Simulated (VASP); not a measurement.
# Si2Sb in VASP: single point with PBE

Aim: the single point of Si2Sb with PBE.

All numbers are computed with VASP 6.6.1; they aren't measurements. Logs are shortened: lines on timing, memory, paths and dates and some standing lists are left out, and cuts for length are marked.

## 1. The cell of the first run

The typed cell holds 3 atoms: a = 4.018 Å, b = 4.018 Å, c = 4.479 Å, α = 90.00°, β = 90.00°, γ = 60.00°.

## 2. Single point, PBE

The input, INCAR:

```
ALGO = Normal ; EDIFF = 1E-6
ENCUT = 500 ; GGA = PE
GGA_COMPAT = F ; ISIF = 2
ISMEAR = 1 ; LASPH = T
LCHARG = F ; LREAL = F
LWAVE = F ; NBANDS = 14
NELM = 120 ; PREC = Accurate
SIGMA = 0.1695
```

The input, KPOINTS:

```
k-points
0
Gamma
  10 10 8
```

The input, POSCAR:

```
Si2Sb
1.0
    2.0092190000      3.4800680000      0.0000000000
   -2.0092190000      3.4800680000      0.0000000000
    0.0000000000      0.0000000000      4.4785930000
Sb Si
1 2
Direct
    0.0000000000      0.0000000000      0.0000000000
    0.3333000000      0.3334000000      0.5000000000
    0.6666000000      0.6667000000      0.5000000000
```

Potentials or basis: VASP PAW PBE potentials, release 64 (Sb, Si).

On the command line:

```console
$ cat potpaw_PBE.64/Sb/POTCAR potpaw_PBE.64/Si/POTCAR > POTCAR
$ mpirun -np 1 vasp_std > vasp.out
```

OUTCAR:

```text
EDIFF = 1E-6
   ENCUT = 500
   GGA = PE
   ISIF = 2
   ISMEAR = 1
   LASPH = T
   LREAL = F
   NELM = 120
   PREC = Accurate

 ion  position               nearest neighbor table
   1  0.000  0.000  0.000-   3 3.22   3 3.22   2 3.22   2 3.22   2 3.22   3 3.22   2 3.22   3 3.22
                             3 3.22   3 3.22   2 3.22   2 3.22
   2  0.333  0.333  0.500-   3 2.32   3 2.32   3 2.32   1 3.22   1 3.22   1 3.22   1 3.22   1 3.22
                             1 3.22
   3  0.667  0.667  0.500-   2 2.32   2 2.32   2 2.32   1 3.22   1 3.22   1 3.22   1 3.22   1 3.22
                             1 3.22

  LATTYP: Found a hexagonal cell.
 ALAT       =     4.0184367949
 C/A-ratio  =     1.1145112462

  Lattice vectors:

 A1 = (   2.0092190000,  -3.4800680000,   0.0000000000)
 A2 = (   2.0092190000,   3.4800680000,   0.0000000000)
 A3 = (   0.0000000000,   0.0000000000,   4.4785930000)

Analysis of symmetry for initial positions (statically):
=====================================================================
 Subroutine PRICEL returns:
 Original cell was already a primitive cell.

 Routine SETGRP: Setting up the symmetry group for a
 hexagonal supercell.

 Subroutine GETGRP returns: Found  4 space group operations
 (whereof  4 operations were pure point group operations)
 out of a pool of 24 trial point group operations.

The static configuration has the point symmetry C_2v.

Analysis of symmetry for dynamics (positions and initial velocities):
=====================================================================
 Subroutine PRICEL returns:
 Original cell was already a primitive cell.

 Routine SETGRP: Setting up the symmetry group for a
 hexagonal supercell.

 Subroutine GETGRP returns: Found  4 space group operations
 (whereof  4 operations were pure point group operations)
 out of a pool of 24 trial point group operations.

The dynamic configuration has the point symmetry C_2v.

 Subroutine INISYM returns: Found  4 space group operations
 (whereof  4 operations are pure point group operations),
 and found     1 'primitive' translations

----------------------------------------------------------------------------------------

                                     Primitive cell

  volume of cell :      62.6306

  direct lattice vectors                    reciprocal lattice vectors
     2.009219000  3.480068000  0.000000000     0.248852912  0.143675353  0.000000000
    -2.009219000  3.480068000  0.000000000    -0.248852912  0.143675353  0.000000000
     0.000000000  0.000000000  4.478593000     0.000000000  0.000000000  0.223284411

[... 94 lines left out ...]
   TEBEG  =    0.0;   TEEND  =   0.0 temperature during run
   PSTRESS=    0.0 pullay stress
   NELECT =      13.0000    total number of electrons
   NUPDOWN=      -1.0000    fix difference up-down
   EMIN   =  10.00;   EMAX   =-10.00  energy-range for DOS
   EFERMI =   0.00;   METHOD = LEGACY
   ISMEAR =     1;   SIGMA  =   0.17  broadening in eV -4-tet -1-fermi 0-gaus
   EFERMI_NEDOS =   21; number of points for ismear=-14 and -15
   IALGO  =     38    algorithm
   IMIX   =      4    mixing-type and parameters
     AMIX     =   0.40;   BMIX     =  1.00
     AMIX_MAG =   1.60;   BMIX_MAG =  1.00
  volume/ion in A,a.u.               =      20.88       140.88
  Fermi-wavevector in a.u.,A,eV,Ry     =   0.969305  1.831721 12.783381  0.939552
  Thomas-Fermi vector in A             =   2.099346
   LORBIT       =      0    0 simple, 1 ext, 2 COOP (PROOUT), +10 PAW based schemes
   GGA     = PE    functional components
   LHFCALC =     F    Hartree Fock is set to
   AEXX    =    0.0000 exact exchange contribution
   IVDW    =     0    specifies the selected vdW correction
   LEPSILON=     F    determine dielectric tensor
   LRPA    =     F    only Hartree local field effects (RPA)
 non-spin polarized calculation
 Methfessel and Paxton  Order N= 1 SIGMA  =   0.17
  energy-cutoff  :      500.00
  volume of cell :       62.63
 maximum number of plane-waves:      1624
 NGX is ok and might be reduce to    30

 number of electron      12.9999999 magnetization

 Free energy of the ion-electron system (eV)
  ---------------------------------------------------
  ext. energy  EPLUGINS =         0.00000000
  ---------------------------------------------------
  free energy    TOTEN  =       -13.37867958 eV

  energy without entropy =      -13.37823219  energy(sigma->0) =      -13.37853045

 E-fermi :   7.8672     XC(G=0): -10.1766

 val. band max:        7.8489600853   @ k =   0.2000   0.1000   0.5000
 cond. band min:       7.8913496089   @ k =   0.5000   0.0000   0.0000
 fundamental gap:      0.0423895235
 Fermi energy:         7.8671939339

 k-point     1 :       0.0000    0.0000    0.0000
  band No.  band energies     occupation
      1      -5.1347      2.00000
      2       0.8985      2.00000
      3       3.0805      2.00000
      4       5.4666      2.00000
      5       5.4681      2.00000
      6       7.1916      2.00000
      7       7.1925      2.00000
      8       7.5560      2.02619
      9      11.0104     -0.00000
     10      12.8754      0.00000
     11      13.0213      0.00000
     12      13.0223      0.00000
     13      13.1806      0.00000
     14      15.2944      0.00000
[... 377 lines left out ...]
      1      -3.7360      2.00000
      2       0.1120      2.00000
      3       0.9878      2.00000
      4       4.0848      2.00000
      5       4.5383      2.00000
      6       7.5502      2.02376
      7       8.2192     -0.01239
      8       9.2151     -0.00000
      9       9.2463     -0.00000
     10      10.1855     -0.00000
     11      10.7190     -0.00000
     12      15.0933      0.00000
     13      15.9910      0.00000
     14      16.0174      0.00000

 [... further k-points ...]
[... 5 lines left out ...]
  --------------------------------------------------------------------------------------
  -------------------------------------------------------------------------------------
  Total        0.7290824      0.7353826     -0.9262872      0.0000000      0.0000000      0.0000000
  in kB       18.6509343     18.8121034    -23.6957049      0.0000000      0.0000000      0.0000000
  external PRESSURE =       4.5891109 kB  Pullay stress =       0.0000000 kB

 VOLUME and BASIS-vectors are now :
 -----------------------------------------------------------------------------
  energy-cutoff  :      500.00
  volume of cell :       62.63
      direct lattice vectors                 reciprocal lattice vectors
     2.009219000  3.480068000  0.000000000     0.248852912  0.143675353  0.000000000
    -2.009219000  3.480068000  0.000000000    -0.248852912  0.143675353  0.000000000
     0.000000000  0.000000000  4.478593000     0.000000000  0.000000000  0.223284411

 POSITION                                       TOTAL-FORCE (eV/Angst)
 -----------------------------------------------------------------------------------
      0.00000      0.00000      0.00000         0.000056      0.000000      0.000000
     -0.00020      2.32016      2.23930        -0.000028     -0.002594      0.000000
     -0.00020      4.63997      2.23930        -0.000028      0.002594      0.000000
 -----------------------------------------------------------------------------------
    total drift:                               -0.000001     -0.000000     -0.000000

  FREE ENERGIE OF THE ION-ELECTRON SYSTEM (eV)
  ---------------------------------------------------
  free  energy   TOTEN  =       -13.3786795776 eV

  energy  without entropy=      -13.3782321907  energy(sigma->0) =      -13.37853045
```

Run time: 87 s. Hardware: 1 thread of Intel Xeon (Emerald Rapids), shared host; peak memory 0.27 GiB.

Results:

```yaml
Free_energy: -13.3787 eV
Pressure: 0.5 GPa
Band_gap_on_the_k_mesh: zero (an odd number of electrons rules out a gap without spin polarisation)
```

Forces in eV/Å, atoms in the order of the input:
```
Sb   0.000  0.000  0.000
Si   0.000 -0.003  0.000
Si   0.000  0.003  0.000
```

Caveat: spin-orbit coupling is left out, which moves the levels of the heavy elements; an odd number of electrons without spin polarisation forces a metal; a magnetic or distorted state may lie lower.

The gap in the log of VASP goes by the Fermi energy; the results here count the filled bands.